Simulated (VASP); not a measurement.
# PdSeO in VASP: settings compared

The runs below take PdSeO through single point, with PBE, r2SCAN.

Everything below comes from runs of VASP 6.6.1. Logs are shortened: lines on timing, memory, paths and dates and some standing lists are left out, and cuts for length are marked.

### 1 The cell of the first run

The cell holds a slab with vacuum, 3 atoms: a = 3.379 Å, b = 3.379 Å, c = 29.353 Å, α = 90.00°, β = 90.00°, γ = 120.00°.

### 2 Single point, PBE

Contents of INCAR:

```
PREC = Accurate
ENCUT = 520
EDIFF = 1E-7
ISMEAR = 0
SIGMA = 0.01
LREAL = F
LASPH = T
NELM = 80
ALGO = Normal
ISIF = 2
LWAVE = F
LCHARG = F
LDIPOL = T
IDIPOL = 3
DIPOL = 0.5 0.5 0.307
GGA = PE
NBANDS = 18
```

Contents of KPOINTS:

```
Automatic mesh
0
Gamma
  12 12 1
```

Contents of POSCAR:

```
PdSeO
1.0
    3.3791012965      0.0000000000      0.0000000000
   -1.6895506482      2.9263875647      0.0000000000
    0.0000000000      0.0000000000     29.3526821848
Pd O Se
1 1 1
Direct
    0.0000000000      0.0000000000      0.3116441112
    0.3333333333      0.6666666667      0.3434221426
    0.6666666667      0.3333333333      0.2647815417
```

Potentials or basis: VASP PAW PBE potentials, release 64 (Pd, O, Se).

Started as:

```console
$ cat potpaw_PBE.64/Pd/POTCAR potpaw_PBE.64/O/POTCAR potpaw_PBE.64/Se/POTCAR > POTCAR
$ mpirun -np 1 vasp_std > vasp.out
```

OUTCAR:

```text
PREC = Accurate
   ENCUT = 520
   EDIFF = 1E-7
   ISMEAR = 0
   LREAL = F
   LASPH = T
   NELM = 80
   ISIF = 2
   GGA = PE

 ion  position               nearest neighbor table
   1  0.000  0.000  0.312-   2 2.16   2 2.16   2 2.16   3 2.39   3 2.39   3 2.39
   2  0.333  0.667  0.343-   1 2.16   1 2.16   1 2.16
   3  0.667  0.333  0.265-   1 2.39   1 2.39   1 2.39

  LATTYP: Found a hexagonal cell.
 ALAT       =     3.3791012965
 C/A-ratio  =     8.6865351492

  Lattice vectors:

 A1 = (   3.3791012965,   0.0000000000,   0.0000000000)
 A2 = (  -1.6895506482,   2.9263875647,   0.0000000000)
 A3 = (   0.0000000000,   0.0000000000,  29.3526821848)

Analysis of symmetry for initial positions (statically):
=====================================================================
 Subroutine PRICEL returns:
 Original cell was already a primitive cell.

 Routine SETGRP: Setting up the symmetry group for a
 hexagonal supercell.

 Subroutine GETGRP returns: Found  6 space group operations
 (whereof  6 operations were pure point group operations)
 out of a pool of 24 trial point group operations.

The static configuration has the point symmetry C_3v.

Analysis of symmetry for dynamics (positions and initial velocities):
=====================================================================
 Subroutine PRICEL returns:
 Original cell was already a primitive cell.

 Routine SETGRP: Setting up the symmetry group for a
 hexagonal supercell.

 Subroutine GETGRP returns: Found  6 space group operations
 (whereof  6 operations were pure point group operations)
 out of a pool of 24 trial point group operations.

The dynamic configuration has the point symmetry C_3v.

 Subroutine INISYM returns: Found  6 space group operations
 (whereof  6 operations are pure point group operations),
 and found     1 'primitive' translations

----------------------------------------------------------------------------------------

                                     Primitive cell

  volume of cell :     290.2558

  direct lattice vectors                    reciprocal lattice vectors
     3.379101297  0.000000000  0.000000000     0.295936674  0.170859119  0.000000000
    -1.689550648  2.926387565  0.000000000     0.000000000  0.341718237  0.000000000
     0.000000000  0.000000000 29.352682185     0.000000000  0.000000000  0.034068437

  length of vectors
[... 83 lines left out ...]
   NFREE  =      0    steps in history (QN), initial steepest desc. (CG)
   ISIF   =      2    stress and relaxation
   ISYM   =      2    0-nonsym 1-usesym 2-fastsym
   POTIM  = 0.5000    time-step for ionic-motion
   TEBEG  =    0.0;   TEEND  =   0.0 temperature during run
   PSTRESS=    0.0 pullay stress
   NELECT =      22.0000    total number of electrons
   NUPDOWN=      -1.0000    fix difference up-down
   EMIN   =  10.00;   EMAX   =-10.00  energy-range for DOS
   EFERMI =   0.00;   METHOD = LEGACY
   ISMEAR =     0;   SIGMA  =   0.01  broadening in eV -4-tet -1-fermi 0-gaus
   EFERMI_NEDOS =   21; number of points for ismear=-14 and -15
   IALGO  =     38    algorithm
   IMIX   =      4    mixing-type and parameters
     AMIX     =   0.40;   BMIX     =  1.00
     AMIX_MAG =   1.60;   BMIX_MAG =  1.00
  volume/ion in A,a.u.               =      96.75       652.91
  Fermi-wavevector in a.u.,A,eV,Ry     =   0.692823  1.309245  6.530841  0.480003
  Thomas-Fermi vector in A             =   1.774863
   LORBIT       =      0    0 simple, 1 ext, 2 COOP (PROOUT), +10 PAW based schemes
   GGA     = PE    functional components
   LHFCALC =     F    Hartree Fock is set to
   AEXX    =    0.0000 exact exchange contribution
   IVDW    =     0    specifies the selected vdW correction
   LEPSILON=     F    determine dielectric tensor
   LRPA    =     F    only Hartree local field effects (RPA)
 non-spin polarized calculation
 Gauss-broadening in eV      SIGMA  =   0.01
  energy-cutoff  :      520.00
  volume of cell :      290.26
 maximum number of plane-waves:      7844
 NGX is ok and might be reduce to    28
   NGX = 13   NGY = 13   NGZ =109

 number of electron      22.0000001 magnetization

 dipolmoment           0.000000      0.000000      0.149408 electrons x Angstroem

 Free energy of the ion-electron system (eV)
  ---------------------------------------------------
  ext. energy  EPLUGINS =         0.00000000
  ---------------------------------------------------
  free energy    TOTEN  =       -14.03111577 eV

  energy without entropy =      -14.03111577  energy(sigma->0) =      -14.03111577

 E-fermi :  -4.4385     XC(G=0):  -2.1480

 val. band max:       -4.5547042365   @ k =   0.1667   0.0833   0.0000
 cond. band min:      -4.1678836724   @ k =   0.3333   0.3333   0.0000
 fundamental gap:      0.3868205642
 Fermi energy:        -4.4384695029

 k-point     1 :       0.0000    0.0000    0.0000
  band No.  band energies     occupation
      1     -21.5031      2.00000
      2     -18.4770      2.00000
      3      -9.8968      2.00000
      4      -9.8968      2.00000
      5      -9.7373      2.00000
      6      -7.4978      2.00000
[... 376 lines left out ...]
      5      -8.9409      2.00000
      6      -8.4387      2.00000
[... 10 lines left out ...]
     17       5.8298      0.00000
     18       6.2631      0.00000

------------------------ aborting loop because EDIFF is reached ----------------------------------------

 vacuum level on the upper side and lower side of the slab       (xc-potential included)         1.310        -1.354

  FORCE on cell =-STRESS in cart. coord.  units (eV):
  Direction    XX          YY          ZZ          XY          YZ          ZX
  --------------------------------------------------------------------------------------
  -------------------------------------------------------------------------------------
  Total        1.2063483      1.2063483      0.6225086      0.0000000      0.0000000     -0.0000000
  in kB        6.6588995      6.6588995      3.4361737      0.0000000      0.0000000     -0.0000000
  external PRESSURE =       5.5846575 kB  Pullay stress =       0.0000000 kB

 VOLUME and BASIS-vectors are now :
 -----------------------------------------------------------------------------
  energy-cutoff  :      520.00
  volume of cell :      290.26
      direct lattice vectors                 reciprocal lattice vectors
     3.379101297  0.000000000  0.000000000     0.295936674  0.170859119  0.000000000
    -1.689550648  2.926387565  0.000000000     0.000000000  0.341718237  0.000000000
     0.000000000  0.000000000 29.352682185     0.000000000  0.000000000  0.034068437

 POSITION                                       TOTAL-FORCE (eV/Angst)
 -----------------------------------------------------------------------------------
      0.00000      0.00000      9.14759         0.000000      0.000000      0.058600
     -0.00000      1.95093     10.08036        -0.000000      0.000000      0.244692
      1.68955      0.97546      7.77205        -0.000000      0.000000     -0.303292
 -----------------------------------------------------------------------------------
    total drift:                               -0.000000      0.000000      0.000134

  FREE ENERGIE OF THE ION-ELECTRON SYSTEM (eV)
  ---------------------------------------------------
  free  energy   TOTEN  =       -14.0311157707 eV

  energy  without entropy=      -14.0311157707  energy(sigma->0) =      -14.03111577

 vacuum level on the upper side and lower side of the slab         3.165         0.441
```

OSZICAR:

```text
N       E                     dE             d eps       ncg     rms          rms(c)
DAV:   1     0.182922684206E+03    0.18292E+03   -0.73598E+03   692   0.873E+02
DAV:   2     0.689094447054E+01   -0.17603E+03   -0.16344E+03   982   0.181E+02
DAV:   3    -0.168999538477E+02   -0.23791E+02   -0.23511E+02   808   0.824E+01
[... 19 lines left out ...]
DAV:  23    -0.140311133882E+02   -0.26487E-05   -0.70821E-08   636   0.940E-04    0.251E-04
DAV:  24    -0.140311148501E+02   -0.14620E-05   -0.12048E-08   640   0.427E-04    0.200E-04
DAV:  25    -0.140311154738E+02   -0.62368E-06   -0.58370E-09   622   0.344E-04    0.871E-05
DAV:  26    -0.140311157257E+02   -0.25184E-06   -0.18209E-09   610   0.172E-04    0.357E-05
DAV:  27    -0.140311157707E+02   -0.45085E-07    0.46614E-10   662   0.724E-05
   1 F= -.14031116E+02 E0= -.14031116E+02  d E =-.992728E-62
```

Run time: 2.2 min. Hardware: 1 thread of Intel Xeon 6975P-C (Granite Rapids), shared host; peak memory 0.48 GiB.

Results:

```yaml
Free_energy: -14.0311 eV
Largest_force: 0.303 eV/Å
Band_gap_on_the_k_mesh: 0.39 eV, indirect (least direct gap 1.01 eV)
```

Forces in eV/Å, atoms in the order of the input:
```
Pd   0.000  0.000  0.059
O    0.000  0.000  0.245
Se   0.000  0.000 -0.303
```

### 3 Single point, r2SCAN

POSCAR is that of step 2.

Contents of INCAR.step1:

```
  PREC = Accurate
  ENCUT = 520
  ISMEAR = 0
  SIGMA = 0.01
  LREAL = F
  LASPH = T
  NELM = 60
  LDIPOL = T
  IDIPOL = 3
  DIPOL = 0.5 0.5 0.307
  NBANDS = 18
  GGA = PE
  ALGO = Normal
  EDIFF = 1E-4
  LWAVE = T
  LCHARG = F
```

Contents of INCAR.step2:

```
  PREC = Accurate
  ENCUT = 520
  EDIFF = 1E-6
  ISMEAR = 0
  SIGMA = 0.01
  LREAL = F
  LASPH = T
  NELM = 60
  ALGO = Normal
  ISIF = 2
  LWAVE = F
  LCHARG = T
  LDIPOL = T
  IDIPOL = 3
  DIPOL = 0.5 0.5 0.307
  METAGGA = R2SCAN
  LMIXTAU = T
  LELF = T
  LVHAR = T
  LVACPOTAV = T
  NBANDS = 18
  ISTART = 1
```

KPOINTS is that of step 2.

Potentials or basis: VASP PAW PBE potentials, release 64 (Pd, O, Se).

Started as:

```console
$ cat potpaw_PBE.64/Pd/POTCAR potpaw_PBE.64/O/POTCAR potpaw_PBE.64/Se/POTCAR > POTCAR
$ cp INCAR.step1 INCAR
$ mpirun -np 1 vasp_std > vasp.out
$ cp INCAR.step2 INCAR
$ mpirun -np 1 vasp_std > vasp.out
```

It took 7.3 min on 1 thread of Intel Xeon 6975P-C (Granite Rapids), shared host; peak memory 0.53 GiB.

The run converged. Its results:

```
Free energy            : -43.6419 eV
Largest force          : 0.033 eV/Å
Band gap on the k mesh : 0.52 eV, indirect (least direct gap 1.19 eV)
```

Forces in eV/Å, atoms in the order of the input:
```
Pd   0.000  0.000  0.014
O    0.000  0.000  0.019
Se   0.000  0.000 -0.033
```

Levels at points of the mesh, in eV from the valence-band top:
```tsv
k point	band 9	band 10	band 11	band 12	band 13	band 14
(0.00, 0.00, 0.00)	-0.37	-0.37	-0.34	2.86	2.86	5.02
(0.50, 0.00, 0.00)	-1.94	-1.78	-0.87	1.82	2.39	6.67
```

Caveat: the PAW data sets were made with another functional, which shifts forces and pressure a little.
